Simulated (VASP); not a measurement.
# Cr (Fmmm) in VASP: further runs

The runs below take Cr through single point, with PBE.

Everything below comes from runs of VASP 6.6.1. Logs are shortened: lines on timing, memory, paths and dates and some standing lists are left out, and cuts for length are marked.

## (1) The cell of the first run

It takes space group Fmmm (No. 69, orthorhombic). The conventional cell has a = 2.884 Å, b = 4.048 Å, c = 4.109 Å, α = 90.00°, β = 90.00°, γ = 90.00°. Cr (site symmetry mmm) has 14 Cr at 2.49 to 2.88 Å within 3.3 Å.

## (2) Single point, PBE (strain +0.0150 x Voigt [0, 0, 0, 1, 0, 0])

INCAR reads:

```
SYSTEM = Cr
PREC = Accurate ; ENCUT = 520
EDIFF = 1E-7 ; ISMEAR = 0
SIGMA = 0.15 ; LREAL = .False.
LASPH = .True. ; NELM = 100
ALGO = Fast ; ISIF = 2
LWAVE = .False. ; LCHARG = .False.
GGA = PE ; NBANDS = 12
```

KPOINTS reads:

```
Automatic mesh
0
Gamma
  24 24 24
  0 0 0
```

POSCAR reads:

```
Cr
1.0
   -1.4419500000      1.4527646250      1.4527646250
    1.4419500000     -1.4311353750      1.4311353750
    1.4419500000      1.4311353750     -1.4311353750
Cr
1
Direct
    0.0000000000      0.0000000000      0.0000000000
```

Potentials or basis: VASP PAW PBE potentials, release 64 (Cr_pv).

Command:

```sh
> cat potpaw_PBE.64/Cr_pv/POTCAR > POTCAR
> mpirun -np 1 vasp_std > vasp.out
```

OUTCAR:

```text
SYSTEM = Cr
   PREC = Accurate
   ENCUT = 520
   EDIFF = 1E-7
   ISMEAR = 0
   LREAL = .False.
   LASPH = .True.
   NELM = 100
   ISIF = 2
   GGA = PE

 ion  position               nearest neighbor table
   1  0.000  0.000  0.000-

  LATTYP: Found a face centered orthorhombic cell.
 ALAT       =     2.8839000000
 B/A-ratio  =     1.4036069607
 C/A-ratio  =     1.4248201641

  Lattice vectors:

 A1 = (   0.0000000000,   2.8839000000,   0.0216292500)
 A2 = (   1.4419500000,   1.4527646250,   1.4527646250)
 A3 = (   1.4419500000,   1.4311353750,  -1.4311353750)

Analysis of symmetry for initial positions (statically):
=====================================================================
 Subroutine PRICEL returns:
 Original cell was already a primitive cell.

 Routine SETGRP: Setting up the symmetry group for a
 face centered orthorhombic supercell.

 Subroutine GETGRP returns: Found  8 space group operations
 (whereof  8 operations were pure point group operations)
 out of a pool of  8 trial point group operations.

The static configuration has the point symmetry D_2h.

Analysis of symmetry for dynamics (positions and initial velocities):
=====================================================================
 Subroutine PRICEL returns:
 Original cell was already a primitive cell.

 Routine SETGRP: Setting up the symmetry group for a
 face centered orthorhombic supercell.

 Subroutine GETGRP returns: Found  8 space group operations
 (whereof  8 operations were pure point group operations)
 out of a pool of  8 trial point group operations.

The dynamic configuration has the point symmetry D_2h.

 Subroutine INISYM returns: Found  8 space group operations
 (whereof  8 operations are pure point group operations),
 and found     1 'primitive' translations

----------------------------------------------------------------------------------------

                                     Primitive cell

  volume of cell :      11.9918

  direct lattice vectors                    reciprocal lattice vectors
    -1.441950000  1.452764625  1.452764625     0.000000000  0.344171376  0.344171376
     1.441950000 -1.431135375  1.431135375     0.346752661 -0.002600791  0.346772167
     1.441950000  1.431135375 -1.431135375     0.346752661  0.346772167 -0.002600791

  length of vectors
     2.510033847  2.485058697  2.485058697     0.486731828  0.490403006  0.490403006

  position of ions in fractional coordinates (direct lattice)
     0.000000000  0.000000000  0.000000000
[... 78 lines left out ...]
   EDIFFG = 0.1E-05   stopping-criterion for IOM
   NSW    =      0    number of steps for IOM
   IBRION =     -1    ionic relax: 0-MD 1-quasi-New 2-CG
   NFREE  =      0    steps in history (QN), initial steepest desc. (CG)
   ISIF   =      2    stress and relaxation
   ISYM   =      2    0-nonsym 1-usesym 2-fastsym
   POTIM  = 0.5000    time-step for ionic-motion
   TEBEG  =    0.0;   TEEND  =   0.0 temperature during run
   PSTRESS=    0.0 pullay stress
   NELECT =      12.0000    total number of electrons
   NUPDOWN=      -1.0000    fix difference up-down
   EMIN   =  10.00;   EMAX   =-10.00  energy-range for DOS
   EFERMI =   0.00;   METHOD = LEGACY
   ISMEAR =     0;   SIGMA  =   0.15  broadening in eV -4-tet -1-fermi 0-gaus
   EFERMI_NEDOS =   21; number of points for ismear=-14 and -15
   IALGO  =     68    algorithm
   IMIX   =      4    mixing-type and parameters
     AMIX     =   0.40;   BMIX     =  1.00
     AMIX_MAG =   1.60;   BMIX_MAG =  1.00
  volume/ion in A,a.u.               =      11.99        80.92
  Fermi-wavevector in a.u.,A,eV,Ry     =   1.637469  3.094368 36.481383  2.681306
  Thomas-Fermi vector in A             =   2.728604
   LORBIT       =      0    0 simple, 1 ext, 2 COOP (PROOUT), +10 PAW based schemes
   GGA     = PE    functional components
   LHFCALC =     F    Hartree Fock is set to
   AEXX    =    0.0000 exact exchange contribution
   IVDW    =     0    specifies the selected vdW correction
   LEPSILON=     F    determine dielectric tensor
   LRPA    =     F    only Hartree local field effects (RPA)
 non-spin polarized calculation
 RMM-DIIS sequential band-by-band and
 Gauss-broadening in eV      SIGMA  =   0.15
  energy-cutoff  :      520.00
  volume of cell :       11.99
 maximum number of plane-waves:       337
   NGX =  9   NGY =  9   NGZ =  9

 number of electron      11.9999988 magnetization

 Free energy of the ion-electron system (eV)
  ---------------------------------------------------
  ext. energy  EPLUGINS =         0.00000000
  ---------------------------------------------------
  free energy    TOTEN  =        -9.50580597 eV

  energy without entropy =       -9.49832776  energy(sigma->0) =       -9.50206687

 E-fermi :  10.4569     XC(G=0): -13.4579

 val. band max:       10.4540350388   @ k =  -0.1667   0.1667   0.1250
 cond. band min:      10.4569482360   @ k =   0.1667  -0.1667   0.1250
 fundamental gap:      0.0029131971
 Fermi energy:        10.4568676617

 k-point     1 :       0.0000    0.0000    0.0000
  band No.  band energies     occupation
      1     -32.3465      2.00000
      2     -32.3321      2.00000
      3     -32.3186      2.00000
      4       2.7272      2.00000
      5       9.4959      2.00000
      6       9.5747      2.00000
      7       9.6613      2.00000
      8      11.5357      0.00000
      9      11.5394      0.00000
     10      17.5284      0.00000
     11      32.2588      0.00000
     12      32.4579      0.00000
[... 331 lines left out ...]
 k-point    24 :       0.4167    0.0417    0.0000
  band No.  band energies     occupation
      1     -33.1020      2.00000
      2     -32.5689      2.00000
      3     -32.3325      2.00000
      4       6.2358      2.00000
      5       8.1402      2.00000
      6      10.6696      0.04484
      7      11.5580      0.00000
      8      11.9820      0.00000
      9      13.0616      0.00000
     10      17.5225      0.00000
     11      20.4536      0.00000
     12      27.5105      0.00000

 [... further k-points ...]
[... 5 lines left out ...]
  --------------------------------------------------------------------------------------
  -------------------------------------------------------------------------------------
  Total       -0.7005993     -0.7016322     -0.7016322      0.0000000     -0.0995913      0.0000000
  in kB      -93.6039432    -93.7419367    -93.7419367      0.0000000    -13.3059458      0.0000000
  external PRESSURE =     -93.6959389 kB  Pullay stress =       0.0000000 kB

 VOLUME and BASIS-vectors are now :
 -----------------------------------------------------------------------------
  energy-cutoff  :      520.00
  volume of cell :       11.99
      direct lattice vectors                 reciprocal lattice vectors
    -1.441950000  1.452764625  1.452764625     0.000000000  0.344171376  0.344171376
     1.441950000 -1.431135375  1.431135375     0.346752661 -0.002600791  0.346772167
     1.441950000  1.431135375 -1.431135375     0.346752661  0.346772167 -0.002600791

 POSITION                                       TOTAL-FORCE (eV/Angst)
 -----------------------------------------------------------------------------------
      0.00000      0.00000      0.00000         0.000000      0.000000      0.000000
 -----------------------------------------------------------------------------------
    total drift:                               -0.000000      0.000000      0.000000

  FREE ENERGIE OF THE ION-ELECTRON SYSTEM (eV)
  ---------------------------------------------------
  free  energy   TOTEN  =        -9.5058059678 eV

  energy  without entropy=       -9.4983277629  energy(sigma->0) =       -9.50206687
```

OSZICAR:

```text
N       E                     dE             d eps       ncg     rms          rms(c)
DAV:   1     0.807630007215E+02    0.80763E+02   -0.71215E+03 47376   0.119E+03
DAV:   2    -0.998732257195E+01   -0.90750E+02   -0.87492E+02 47932   0.296E+02
DAV:   3    -0.112294370683E+02   -0.12421E+01   -0.12348E+01 52192   0.416E+01
DAV:   4    -0.112361818871E+02   -0.67448E-02   -0.67447E-02 50244   0.306E+00
DAV:   5    -0.112362657730E+02   -0.83886E-04   -0.83887E-04 51404   0.314E-01    0.124E+01
RMM:   6    -0.953099622965E+01    0.17053E+01   -0.44390E+00 50207   0.248E+01    0.210E+00
RMM:   7    -0.951561132272E+01    0.15385E-01   -0.77305E-02 52417   0.338E+00    0.112E+00
RMM:   8    -0.950675854998E+01    0.88528E-02   -0.11427E-02 54263   0.110E+00    0.274E-01
RMM:   9    -0.950579418257E+01    0.96437E-03   -0.27681E-03 53845   0.665E-01    0.418E-02
RMM:  10    -0.950581117530E+01   -0.16993E-04   -0.15775E-04 55159   0.188E-01    0.135E-02
RMM:  11    -0.950580510725E+01    0.60681E-05   -0.19180E-05 57642   0.647E-02    0.352E-03
RMM:  12    -0.950580579760E+01   -0.69035E-06   -0.30805E-06 54219   0.246E-02    0.119E-03
RMM:  13    -0.950580591352E+01   -0.11592E-06   -0.38863E-07 41659   0.911E-03    0.560E-04
RMM:  14    -0.950580596780E+01   -0.54282E-07   -0.12062E-07 34353   0.462E-03
   1 F= -.95058060E+01 E0= -.95020669E+01  d E =-.747820E-02
```

stdout:

```text
POSCAR found type information on POSCAR Cr
 POSCAR found :  1 types and       1 ions
 scaLAPACK will be used
 LDA part: xc-table for (Slater+PW92), standard interpolation
 POSCAR, INCAR and KPOINTS ok, starting setup
 FFT: planning ... GRIDC
 FFT: planning ... GRID_SOFT
 FFT: planning ... GRID
 WAVECAR not read
 entering main loop
WARNING in EDDRMM: call to ZHEGV failed, returncode =   8  4     10
WARNING in EDDRMM: call to ZHEGV failed, returncode =   6  3     10
WARNING in EDDRMM: call to ZHEGV failed, returncode =   8  4     10
WARNING in EDDRMM: call to ZHEGV failed, returncode =   6  3     10
WARNING in EDDRMM: call to ZHEGV failed, returncode =   6  3      9
WARNING in EDDRMM: call to ZHEGV failed, returncode =   6  3     10
WARNING in EDDRMM: call to ZHEGV failed, returncode =   8  4      9
WARNING in EDDRMM: call to ZHEGV failed, returncode =   6  3     10
WARNING in EDDRMM: call to ZHEGV failed, returncode =   8  4     10
WARNING in EDDRMM: call to ZHEGV failed, returncode =   6  3     10
[... 7 lines left out ...]
WARNING in EDDRMM: call to ZHEGV failed, returncode =   6  3     10
WARNING in EDDRMM: call to ZHEGV failed, returncode =   6  3     10
WARNING in EDDRMM: call to ZHEGV failed, returncode =   6  3     10
WARNING in EDDRMM: call to ZHEGV failed, returncode =   6  3     10
WARNING in EDDRMM: call to ZHEGV failed, returncode =   6  3     10
WARNING in EDDRMM: call to ZHEGV failed, returncode =   6  3     10
WARNING in EDDRMM: call to ZHEGV failed, returncode =   8  4     10
WARNING in EDDRMM: call to ZHEGV failed, returncode =   6  3     10
WARNING in EDDRMM: call to ZHEGV failed, returncode =   8  4     10
WARNING in EDDRMM: call to ZHEGV failed, returncode =   6  3     10
```

It took 92 s on 1 thread of Intel Xeon 6975P-C (Granite Rapids), shared host; peak memory 0.37 GiB.

What came out:

```
Free energy            : -9.5058 eV
Pressure               : -9.4 GPa
Band gap on the k mesh : zero (band 6 reaches 12.69 eV, above the bottom of band 7 at 9.63 eV)
```

Stress tensor (GPa, compression positive):
```
-9.36  0.00  0.00
 0.00 -9.37 -1.33
 0.00 -1.33 -9.37
```

Levels at points of the mesh, in eV from the Fermi level:
| k point | band 4 | band 5 | band 6 | band 7 | band 8 | band 9 |
| --- | --- | --- | --- | --- | --- | --- |
| (0.00, 0.00, 0.00) | -7.73 | -0.96 | -0.88 | -0.80 | 1.08 | 1.08 |
| (0.50, 0.00, 0.00) | -4.26 | -2.37 | 0.88 | 1.11 | 1.45 | 2.63 |
| (0.00, 0.50, 0.00) | -4.26 | -2.34 | 1.02 | 1.07 | 1.39 | 2.67 |
| (0.00, 0.50, 0.50) | -4.26 | -2.31 | 1.03 | 1.16 | 1.34 | 2.72 |
| (0.50, 0.50, 0.50) | -4.10 | -4.10 | 2.23 | 2.30 | 2.38 | 7.07 |

Caveat: the cell differs from its parent crystal (strain +0.0150 x Voigt [0, 0, 0, 1, 0, 0]); the run has no spin polarisation.

## (3) Single point, PBE (strain +0.0050 x Voigt [0, 0, 0, 1, 0, 0])

INCAR reads:

```
SYSTEM = Cr
ALGO = Fast
EDIFF = 1E-7
ENCUT = 520
GGA = PE
ISIF = 2
ISMEAR = 0
LASPH = .True.
LCHARG = .True.
LELF = .True.
LREAL = .False.
LVHAR = .True.
LWAVE = .False.
NBANDS = 12
NELM = 60
PREC = Accurate
SIGMA = 0.15
```

KPOINTS reads:

```
k-points
0
Gamma
  24 24 24
  0 0 0
```

POSCAR reads:

```
Cr
1.0
   -1.4419500000      1.4455548750      1.4455548750
    1.4419500000     -1.4383451250      1.4383451250
    1.4419500000      1.4383451250     -1.4383451250
Cr
1
Direct
    0.0000000000      0.0000000000      0.0000000000
```

Potentials or basis: VASP PAW PBE potentials, release 64 (Cr_pv).

Command:

```sh
> cat potpaw_PBE.64/Cr_pv/POTCAR > POTCAR
> mpirun -np 1 vasp_std > vasp.out
```

OUTCAR:

```text
SYSTEM = Cr
   EDIFF = 1E-7
   ENCUT = 520
   GGA = PE
   ISIF = 2
   ISMEAR = 0
   LASPH = .True.
   LREAL = .False.
   NELM = 60
   PREC = Accurate

 ion  position               nearest neighbor table
   1  0.000  0.000  0.000-

  LATTYP: Found a face centered orthorhombic cell.
 ALAT       =     2.8839000000
 B/A-ratio  =     1.4106780285
 C/A-ratio  =     1.4177490963

  Lattice vectors:

 A1 = (   0.0000000000,   2.8839000000,   0.0072097500)
 A2 = (   1.4419500000,   1.4455548750,   1.4455548750)
 A3 = (   1.4419500000,   1.4383451250,  -1.4383451250)

Analysis of symmetry for initial positions (statically):
=====================================================================
 Subroutine PRICEL returns:
 Original cell was already a primitive cell.

 Routine SETGRP: Setting up the symmetry group for a
 face centered orthorhombic supercell.

 Subroutine GETGRP returns: Found  8 space group operations
 (whereof  8 operations were pure point group operations)
 out of a pool of  8 trial point group operations.

The static configuration has the point symmetry D_2h.

[... 159 lines left out ...]
 E-fermi :  10.4561     XC(G=0): -13.4578

 val. band max:       10.4525242871   @ k =   0.1667  -0.1667   0.1250
 cond. band min:      10.4621221837   @ k =  -0.2500   0.2500   0.1250
 fundamental gap:      0.0095978966
 Fermi energy:        10.4561272402

 k-point     1 :       0.0000    0.0000    0.0000
  band No.  band energies     occupation
      1     -32.3382      2.00000
      2     -32.3335      2.00000
      3     -32.3289      2.00000
      4       2.7264      2.00000
      5       9.5504      2.00000
      6       9.5776      2.00000
      7       9.6056      2.00000
      8      11.5342      0.00000
      9      11.5346      0.00000
     10      17.5271      0.00000
     11      32.4080      0.00000
     12      32.4620      0.00000
[... 331 lines left out ...]
 k-point    24 :       0.4167    0.0417    0.0000
  band No.  band energies     occupation
      1     -33.1088      2.00000
      2     -32.5802      2.00000
      3     -32.3404      2.00000
      4       6.2389      2.00000
      5       8.1604      2.00000
      6      10.7311      0.00954
      7      11.5330      0.00000
      8      11.9558      0.00000
      9      13.0891      0.00000
     10      17.5214      0.00000
     11      20.5605      0.00000
     12      27.4226      0.00000

 [... further k-points ...]
[... 5 lines left out ...]
  --------------------------------------------------------------------------------------
  -------------------------------------------------------------------------------------
  Total       -0.7022148     -0.7023241     -0.7023241      0.0000000     -0.0331656     -0.0000000
  in kB      -93.8150849    -93.8296855    -93.8296855      0.0000000     -4.4308894     -0.0000000
  external PRESSURE =     -93.8248186 kB  Pullay stress =       0.0000000 kB

 VOLUME and BASIS-vectors are now :
 -----------------------------------------------------------------------------
  energy-cutoff  :      520.00
  volume of cell :       11.99
      direct lattice vectors                 reciprocal lattice vectors
    -1.441950000  1.445554875  1.445554875     0.000000000  0.345887941  0.345887941
     1.441950000 -1.438345125  1.438345125     0.346752661 -0.000866887  0.346754829
     1.441950000  1.438345125 -1.438345125     0.346752661  0.346754829 -0.000866887

 POSITION                                       TOTAL-FORCE (eV/Angst)
 -----------------------------------------------------------------------------------
      0.00000      0.00000      0.00000        -0.000000      0.000000     -0.000000
 -----------------------------------------------------------------------------------
    total drift:                                0.000000     -0.000000      0.000000

  FREE ENERGIE OF THE ION-ELECTRON SYSTEM (eV)
  ---------------------------------------------------
  free  energy   TOTEN  =        -9.5064355068 eV

  energy  without entropy=       -9.4989676323  energy(sigma->0) =       -9.50270157
```

OSZICAR:

```text
N       E                     dE             d eps       ncg     rms          rms(c)
DAV:   1     0.798342949405E+02    0.79834E+02   -0.71025E+03 47496   0.119E+03
DAV:   2    -0.100012519108E+02   -0.89836E+02   -0.86566E+02 47912   0.296E+02
DAV:   3    -0.112310861097E+02   -0.12298E+01   -0.12228E+01 52452   0.413E+01
DAV:   4    -0.112377318198E+02   -0.66457E-02   -0.66456E-02 50004   0.304E+00
DAV:   5    -0.112378136024E+02   -0.81783E-04   -0.81783E-04 51580   0.311E-01    0.124E+01
RMM:   6    -0.953164081133E+01    0.17062E+01   -0.44407E+00 50224   0.248E+01    0.210E+00
RMM:   7    -0.951624562386E+01    0.15395E-01   -0.77274E-02 52370   0.338E+00    0.112E+00
RMM:   8    -0.950738822907E+01    0.88574E-02   -0.11417E-02 54210   0.110E+00    0.274E-01
RMM:   9    -0.950642401638E+01    0.96421E-03   -0.27588E-03 53840   0.664E-01    0.418E-02
RMM:  10    -0.950644073506E+01   -0.16719E-04   -0.15718E-04 55091   0.188E-01    0.135E-02
RMM:  11    -0.950643460786E+01    0.61272E-05   -0.18984E-05 57626   0.645E-02    0.355E-03
RMM:  12    -0.950643535330E+01   -0.74545E-06   -0.30979E-06 54130   0.247E-02    0.119E-03
RMM:  13    -0.950643559683E+01   -0.24352E-06   -0.39113E-07 41693   0.919E-03    0.292E-04
RMM:  14    -0.950643550684E+01    0.89987E-07   -0.11276E-07 33587   0.414E-03
   1 F= -.95064355E+01 E0= -.95027016E+01  d E =-.746787E-02
```

Wall time 1.9 min (1 thread of Intel Xeon 6975P-C (Granite Rapids), shared host); peak memory 0.37 GiB.

What came out:

```
Free energy            : -9.5064 eV
Pressure               : -9.4 GPa
Band gap on the k mesh : zero (band 6 reaches 12.73 eV, above the bottom of band 7 at 9.60 eV)
```

Stress tensor (GPa, compression positive):
```
-9.38  0.00  0.00
 0.00 -9.38 -0.44
 0.00 -0.44 -9.38
```

Caveat: the cell differs from its parent crystal (strain +0.0050 x Voigt [0, 0, 0, 1, 0, 0]); the run has no spin polarisation. Spin polarisation is off, so any magnetic state and its effect on volume and gap are missing.
